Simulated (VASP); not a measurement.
Set up this calculation in VASP 6.6.1, as the native input.

```yaml
Task: single point
Functional: LDA
Potentials_or_basis: VASP PAW LDA potentials, release 64 (Ru_pv)
Cutoff: 400 eV
k_mesh: 12 × 12 × 1
Occupations: gaussian, width 0.1 eV
Spin: no spin polarisation
Dipole_correction: yes
Further_INCAR_settings: ALGO = Normal; EDIFF = 1e-06; NBANDS = 43; NELMDL = -8
```

The structure of Ru lies in POSCAR:

```
Ru
1.0
    2.6740588505      0.0000000000      0.0000000000
   -1.3370294252      2.3158028957      0.0000000000
    0.0000000000      0.0000000000     23.8999247755
Ru
5
Direct
    0.6666666667      0.3333333333      0.1673645435
    0.3333333333      0.6666666667      0.2557907839
    0.6666666667      0.3333333333      0.3443582822
    0.3333333333      0.6666666667      0.4334512798
    0.6666666667      0.3333333333      0.5188269374
```

These files were run (other wordings do the same):

INCAR

```
SYSTEM = Ru
PREC = Accurate
ENCUT = 400
EDIFF = 1E-6
ISMEAR = 0
SIGMA = 0.1
LREAL = .FALSE.
LASPH = .TRUE.
NELM = 120
ALGO = Normal
ISIF = 2
LWAVE = .FALSE.
LCHARG = .FALSE.
LDIPOL = .TRUE.
IDIPOL = 3
DIPOL = 0.5 0.5 0.344
NBANDS = 43
GGA_COMPAT = .FALSE.
NELMDL = -8
```

KPOINTS

```
regular mesh
0
G
  12 12 1
  0 0 0
```

Potentials or basis: VASP PAW LDA potentials, release 64 (Ru_pv).

Run with:

```bash
$ cat potpaw_LDA.64/Ru_pv/POTCAR > POTCAR
$ mpirun -np 1 vasp_std > vasp.out
```

Results of the run:

The largest force is 0.738 eV/Å. The band gap on the k mesh is zero (bands 35 and 36 overlap by 2.63 eV).

It took 2.7 min on 1 thread of Intel(R) Xeon(R) Processor (Emerald Rapids), with other jobs on the host, peak memory 0.21 GiB.
